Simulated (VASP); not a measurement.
# TePb (Fm-3m) in VASP: single point with r2SCAN

Aim: the single point of TePb with r2SCAN.

Program: VASP 6.6.1. These are calculated values, not measurements. Logs are shortened: lines on timing, memory, paths and dates and some standing lists are left out, and cuts for length are marked.

## 1. The cell of the first run

It takes space group Fm-3m (No. 225, cubic). Conventional cell: a = 6.538 Å, b = 6.538 Å, c = 6.538 Å, α = 90.00°, β = 90.00°, γ = 90.00°. Within 4.3 Å of Te (site symmetry m-3m) lie 6 Pb at 3.27 Å. Within 4.3 Å of Pb (site symmetry m-3m) lie 6 Te at 3.27 Å.

## 2. Single point, r2SCAN

Input file POSCAR:

```
TePb
1.0
    0.0000000000      3.2687921620      3.2687921620
    3.2687921620      0.0000000000      3.2687921620
    3.2687921620      3.2687921620      0.0000000000
Te Pb
1 1
Direct
    0.5000000000      0.5000000000      0.5000000000
    0.0000000000      0.0000000000      0.0000000000
```

Input file INCAR.step1:

```
ALGO = Normal
EDIFF = 1E-5
ENCUT = 550
GGA = PE
GGA_COMPAT = F
ISMEAR = 0
LASPH = T
LCHARG = F
LREAL = F
LWAVE = T
NBANDS = 17
NELM = 120
PREC = Accurate
SIGMA = 0.01
```

Input file INCAR.step2:

```
ALGO = Normal
EDIFF = 1E-6
ENCUT = 550
GGA_COMPAT = F
ISIF = 2
ISMEAR = 0
ISTART = 1
LASPH = T
LCHARG = F
LMIXTAU = T
LREAL = F
LWAVE = F
METAGGA = R2SCAN
NBANDS = 17
NELM = 120
PREC = Accurate
SIGMA = 0.01
```

Input file KPOINTS:

```
k-points
0
Gamma
  5 5 5
```

Potentials or basis: VASP PAW PBE potentials, release 64 (Te, Pb_d).

The run is started by

```sh
cat potpaw_PBE.64/Te/POTCAR potpaw_PBE.64/Pb_d/POTCAR > POTCAR
cp INCAR.step1 INCAR
mpirun -np 1 vasp_std > vasp.out
cp INCAR.step2 INCAR
mpirun -np 1 vasp_std > vasp.out
```

OUTCAR:

```text
EDIFF = 1E-6
   ENCUT = 550
   ISIF = 2
   ISMEAR = 0
   ISTART = 1
   LASPH = T
   LREAL = F
   METAGGA = R2SCAN
   NELM = 120
   PREC = Accurate

 ion  position               nearest neighbor table
   1  0.500  0.500  0.500-   2 3.27   2 3.27   2 3.27   2 3.27   2 3.27   2 3.27
   2  0.000  0.000  0.000-   1 3.27   1 3.27   1 3.27   1 3.27   1 3.27   1 3.27

  LATTYP: Found a face centered cubic cell.
 ALAT       =     6.5375843240

  Lattice vectors:

 A1 = (   0.0000000000,   3.2687921620,   3.2687921620)
 A2 = (   3.2687921620,   0.0000000000,   3.2687921620)
 A3 = (   3.2687921620,   3.2687921620,   0.0000000000)

Analysis of symmetry for initial positions (statically):
=====================================================================
 Subroutine PRICEL returns:
 Original cell was already a primitive cell.

 Routine SETGRP: Setting up the symmetry group for a
 face centered cubic supercell.

 Subroutine GETGRP returns: Found 48 space group operations
 (whereof 48 operations were pure point group operations)
 out of a pool of 48 trial point group operations.

The static configuration has the point symmetry O_h .

Analysis of symmetry for dynamics (positions and initial velocities):
=====================================================================
 Subroutine PRICEL returns:
 Original cell was already a primitive cell.

 Routine SETGRP: Setting up the symmetry group for a
 face centered cubic supercell.

 Subroutine GETGRP returns: Found 48 space group operations
 (whereof 48 operations were pure point group operations)
 out of a pool of 48 trial point group operations.

The dynamic configuration has the point symmetry O_h .

 Subroutine INISYM returns: Found 48 space group operations
 (whereof 48 operations are pure point group operations),
 and found     1 'primitive' translations

----------------------------------------------------------------------------------------

                                     Primitive cell

  volume of cell :      69.8541

  direct lattice vectors                    reciprocal lattice vectors
     0.000000000  3.268792162  3.268792162    -0.152961698  0.152961698  0.152961698
     3.268792162  0.000000000  3.268792162     0.152961698 -0.152961698  0.152961698
     3.268792162  3.268792162  0.000000000     0.152961698  0.152961698 -0.152961698

  length of vectors
     4.622770208  4.622770208  4.622770208     0.264937433  0.264937433  0.264937433

  position of ions in fractional coordinates (direct lattice)
     0.500000000  0.500000000  0.500000000
     0.000000000  0.000000000  0.000000000

  ion indices of the primitive-cell ions
   primitive index   ion index
                 1           1
                 2           2

----------------------------------------------------------------------------------------

 KPOINTS: k-points

Automatic generation of k-mesh.
 Grid dimensions read from file:
 generate k-points for:    5    5    5

 Generating k-lattice:

  Cartesian coordinates                     Fractional coordinates (reciprocal lattice)
    -0.030592340  0.030592340  0.030592340     0.200000000  0.000000000  0.000000000
     0.030592340 -0.030592340  0.030592340     0.000000000  0.200000000  0.000000000
     0.030592340  0.030592340 -0.030592340     0.000000000  0.000000000  0.200000000

  Length of vectors
     0.052987487  0.052987487  0.052987487

  Shift w.r.t. Gamma in fractional coordinates (k-lattice)
     0.000000000  0.000000000  0.000000000

 Subroutine IBZKPT returns following result:
 ===========================================

 Found     10 irreducible k-points:

 Following reciprocal coordinates:
            Coordinates               Weight
  0.000000  0.000000  0.000000      1.000000
  0.200000  0.000000  0.000000      8.000000
  0.400000  0.000000  0.000000      8.000000
  0.200000  0.200000  0.000000      6.000000
  0.400000  0.200000  0.000000     24.000000
 -0.400000  0.200000  0.000000     24.000000
 -0.200000  0.200000  0.000000     12.000000
  0.400000  0.400000  0.000000      6.000000
 -0.400000  0.400000  0.000000     12.000000
 -0.400000  0.400000  0.200000     24.000000
   k-points           NKPTS =     10   k-points in BZ     NKDIM =     10   number of bands    NBANDS=     17
   number of dos      NEDOS =    301   number of ions     NIONS =      2
   total plane-waves  NPLWV =  46656
   dimension x,y,z NGX =    36 NGY =   36 NGZ =   36
   dimension x,y,z NGXF=    72 NGYF=   72 NGZF=   72
   ions per type =               1   1
   NGX,Y,Z   is equivalent  to a cutoff of  12.95, 12.95, 12.95 a.u.
   NGXF,Y,Z  is equivalent  to a cutoff of  25.89, 25.89, 25.89 a.u.
 SYSTEM =  unknown system
   PREC   = accura    normal or accurate (medium, high low for compatibility)
   ISTART =      1    job   : 0-new  1-cont  2-samecut
   ICHARG =      0    charge: 1-file 2-atom 10-const
   ISPIN  =      1    spin polarized calculation?
   LNONCOLLINEAR =      F non collinear calculations
   LSORBIT =      F    spin-orbit coupling
   LASPH  =      T    aspherical Exc in radial PAW
   ENCUT  =  550.0 eV  40.42 Ry    6.36 a.u.   8.84  8.84  8.84*2*pi/ulx,y,z
   NELM   =    120;   NELMIN=  2; NELMDL=  0     # of ELM steps
   EDIFF  = 0.1E-05   stopping-criterion for ELM
   LREAL  =      F    real-space projection
   EDIFFG = 0.1E-04   stopping-criterion for IOM
   NSW    =      0    number of steps for IOM
   IBRION =     -1    ionic relax: 0-MD 1-quasi-New 2-CG
   NFREE  =      0    steps in history (QN), initial steepest desc. (CG)
   ISIF   =      2    stress and relaxation
   ISYM   =      2    0-nonsym 1-usesym 2-fastsym
   POTIM  = 0.5000    time-step for ionic-motion
   TEBEG  =    0.0;   TEEND  =   0.0 temperature during run
   PSTRESS=    0.0 pullay stress
   NELECT =      20.0000    total number of electrons
   NUPDOWN=      -1.0000    fix difference up-down
   EMIN   =  10.00;   EMAX   =-10.00  energy-range for DOS
   EFERMI =   0.00;   METHOD = LEGACY
   ISMEAR =     0;   SIGMA  =   0.01  broadening in eV -4-tet -1-fermi 0-gaus
   EFERMI_NEDOS =   21; number of points for ismear=-14 and -15
   IALGO  =     38    algorithm
   IMIX   =      4    mixing-type and parameters
     AMIX     =   0.40;   BMIX     =  1.00
     AMIX_MAG =   1.60;   BMIX_MAG =  1.00
  volume/ion in A,a.u.               =      34.93       235.70
  Fermi-wavevector in a.u.,A,eV,Ry     =   1.078999  2.039012 15.840418  1.164238
  Thomas-Fermi vector in A             =   2.214952
   LORBIT       =      0    0 simple, 1 ext, 2 COOP (PROOUT), +10 PAW based schemes
   METAGGA = R2SCAN    functional components
   LHFCALC =     F    Hartree Fock is set to
   AEXX    =    0.0000 exact exchange contribution
   IVDW    =     0    specifies the selected vdW correction
   LEPSILON=     F    determine dielectric tensor
   LRPA    =     F    only Hartree local field effects (RPA)
 non-spin polarized calculation
 Gauss-broadening in eV      SIGMA  =   0.01
  energy-cutoff  :      550.00
  volume of cell :       69.85
 maximum number of plane-waves:      2085
   NGX = 17   NGY = 17   NGZ = 17

 number of electron      20.0000002 magnetization

 Free energy of the ion-electron system (eV)
  ---------------------------------------------------
  ext. energy  EPLUGINS =         0.00000000
  ---------------------------------------------------
  free energy    TOTEN  =       -82.70628905 eV

  energy without entropy =      -82.70628905  energy(sigma->0) =      -82.70628905

 E-fermi :   4.9832     XC(G=0):  -9.6489

 val. band max:        4.9052006283   @ k =   0.4000   0.0000   0.0000
 cond. band min:       6.4222871681   @ k =   0.4000   0.0000   0.0000
 fundamental gap:      1.5170865398
 Fermi energy:         4.9832358434

 k-point     1 :       0.0000    0.0000    0.0000
  band No.  band energies     occupation
      1     -12.2594      2.00000
      2     -12.2594      2.00000
      3     -12.2502      2.00000
      4     -12.2502      2.00000
      5     -12.2502      2.00000
      6      -7.1577      2.00000
[... 9 lines left out ...]
     16      11.3249      0.00000
     17      12.9982      0.00000

 k-point     2 :       0.2000    0.0000    0.0000
  band No.  band energies     occupation
      1     -12.2637      2.00000
      2     -12.2637      2.00000
      3     -12.2493      2.00000
      4     -12.2454      2.00000
      5     -12.2454      2.00000
      6      -6.8200      2.00000
[... 9 lines left out ...]
     16      12.0464      0.00000
     17      15.0564      0.00000

 k-point     3 :       0.4000    0.0000    0.0000
  band No.  band energies     occupation
      1     -12.2718      2.00000
      2     -12.2718      2.00000
      3     -12.2481      2.00000
      4     -12.2367      2.00000
      5     -12.2367      2.00000
      6      -5.9820      2.00000
[... 9 lines left out ...]
     16      13.9398      0.00000
     17      15.8743      0.00000

 k-point     4 :       0.2000    0.2000    0.0000
  band No.  band energies     occupation
      1     -12.2747      2.00000
      2     -12.2560      2.00000
      3     -12.2530      2.00000
      4     -12.2428      2.00000
      5     -12.2428      2.00000
      6      -6.7111      2.00000
[... 9 lines left out ...]
     16      13.1454      0.00000
     17      13.6924      0.00000

 k-point     5 :       0.4000    0.2000    0.0000
  band No.  band energies     occupation
      1     -12.2867      2.00000
      2     -12.2602      2.00000
      3     -12.2513      2.00000
      4     -12.2377      2.00000
      5     -12.2347      2.00000
      6      -6.0429      2.00000
[... 9 lines left out ...]
     16      14.8871      0.00000
     17      15.4606      0.00000

 k-point     6 :      -0.4000    0.2000    0.0000
  band No.  band energies     occupation
      1     -12.2835      2.00000
      2     -12.2682      2.00000
      3     -12.2449      2.00000
      4     -12.2386      2.00000
      5     -12.2347      2.00000
      6      -5.6003      2.00000
[... 9 lines left out ...]
     16      13.9260      0.00000
     17      16.3953      0.00000

 k-point     7 :      -0.2000    0.2000    0.0000
  band No.  band energies     occupation
      1     -12.2696      2.00000
      2     -12.2696      2.00000
      3     -12.2473      2.00000
      4     -12.2421      2.00000
      5     -12.2394      2.00000
      6      -6.3039      2.00000
[... 9 lines left out ...]
     16      14.1821      0.00000
     17      14.6992      0.00000

 k-point     8 :       0.4000    0.4000    0.0000
  band No.  band energies     occupation
      1     -12.3098      2.00000
      2     -12.2577      2.00000
      3     -12.2505      2.00000
      4     -12.2300      2.00000
      5     -12.2300      2.00000
      6      -5.7231      2.00000
[... 9 lines left out ...]
     16      15.2302      0.00000
     17      16.5233      0.00000

 k-point     9 :      -0.4000    0.4000    0.0000
  band No.  band energies     occupation
      1     -12.3070      2.00000
      2     -12.2558      2.00000
      3     -12.2532      2.00000
      4     -12.2318      2.00000
      5     -12.2297      2.00000
      6      -5.4250      2.00000
[... 9 lines left out ...]
     16      15.1356      0.00000
     17      16.8726      0.00000

 k-point    10 :      -0.4000    0.4000    0.2000
  band No.  band energies     occupation
      1     -12.2965      2.00000
      2     -12.2615      2.00000
      3     -12.2479      2.00000
      4     -12.2385      2.00000
      5     -12.2301      2.00000
      6      -5.5049      2.00000
[... 9 lines left out ...]
     16      15.6767      0.00000
     17      15.7251      0.00000

------------------------ aborting loop because EDIFF is reached ----------------------------------------

  FORCE on cell =-STRESS in cart. coord.  units (eV):
  Direction    XX          YY          ZZ          XY          YZ          ZX
  --------------------------------------------------------------------------------------
  -------------------------------------------------------------------------------------
  Total       -0.0135536     -0.0135536     -0.0135536      0.0000000      0.0000000     -0.0000000
  in kB       -0.3108654     -0.3108654     -0.3108654      0.0000000      0.0000000     -0.0000000
  external PRESSURE =      -0.3108654 kB  Pullay stress =       0.0000000 kB

 VOLUME and BASIS-vectors are now :
 -----------------------------------------------------------------------------
  energy-cutoff  :      550.00
  volume of cell :       69.85
      direct lattice vectors                 reciprocal lattice vectors
     0.000000000  3.268792162  3.268792162    -0.152961698  0.152961698  0.152961698
     3.268792162  0.000000000  3.268792162     0.152961698 -0.152961698  0.152961698
     3.268792162  3.268792162  0.000000000     0.152961698  0.152961698 -0.152961698

 POSITION                                       TOTAL-FORCE (eV/Angst)
 -----------------------------------------------------------------------------------
      3.26879      3.26879      3.26879         0.000000     -0.000000     -0.000000
      0.00000      0.00000      0.00000        -0.000000      0.000000      0.000000
 -----------------------------------------------------------------------------------
    total drift:                               -0.000000      0.000000      0.000000

  FREE ENERGIE OF THE ION-ELECTRON SYSTEM (eV)
  ---------------------------------------------------
  free  energy   TOTEN  =       -82.7062890490 eV

  energy  without entropy=      -82.7062890490  energy(sigma->0) =      -82.70628905
```

Run time: 50 s. Hardware: 1 thread of Intel Xeon 8481C, shared host; peak memory 0.22 GiB.

What came out:

```yaml
Free_energy: -82.7063 eV
Pressure: 0.0 GPa
```

Caveat: this odd mesh misses L, so gap, dielectric constants and Born charges aren't listed; the PAW data sets were made with another functional, which shifts forces and pressure a little; spin-orbit coupling is left out, which moves the levels of the heavy elements.
